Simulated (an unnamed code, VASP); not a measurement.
Nb in VASP and in the unnamed code

File INCAR:

```
PREC = Accurate ; ENCUT = 520
EDIFF = 1E-7 ; ISMEAR = -1
SIGMA = 0.08 ; LREAL = F
LASPH = T ; NELM = 80
ALGO = Normal ; ISIF = 2
LWAVE = F ; LCHARG = T
GGA = PE ; LELF = T
LVHAR = T ; NBANDS = 20
```

The input KPOINTS:

```
regular mesh
0
Gamma
  11 11 11
```

File POSCAR:

```
Nb
1.0
    0.0000000000      3.0142402004      3.0142402004
    3.0142402004      0.0000000000      3.0142402004
    3.0142402004      3.0142402004      0.0000000000
Nb
2
Direct
    0.0000000000      0.0000000000      0.0000000000
    0.2500000000      0.2500000000      0.2500000000
```

Input for the unnamed code:

```yaml
crystal:
  lattice:
    - [0.0, 3.0142402004, 3.0142402004]
    - [3.0142402004, 0.0, 3.0142402004]
    - [3.0142402004, 3.0142402004, 0.0]
  atoms:
    - { symbol: Nb, position: [0.0, 0.0, 0.0] }
    - { symbol: Nb, position: [0.25, 0.25, 0.25] }
kpoints:
  mp_grid: { grid: [11, 11, 11] }
scf:
  occupations: { method: fermi_dirac, width: 0.08 }
hamiltonian:
  xc: pbe
  pseudopotentials: { kind: all_electron, lapw: { basis_error: 0.0005 } }
output:
  forces: true
  stress: true
  eigenvalues: true
```

Change from the starting cell: volume scaled by 1.06.

Alike in both runs: task single point; functional PBE; k mesh 11 × 11 × 11; occupations fermi-dirac, width 0.08 eV; no spin polarisation.

|  | VASP | unnamed code |
| --- | --- | --- |
| version | VASP 6.6.1 | unnamed code |
| potentials or method | VASP PAW PBE potentials, release 64 (Nb_sv), cutoff 520 eV | all-electron LAPW, scalar-relativistic |

The unnamed code gave:

- pressure (GPa): -3.4

Q: Which values does VASP return?

A: Pressure (GPa): -3.5.

The unnamed code ran all-electron here, and VASP with PAW potentials.
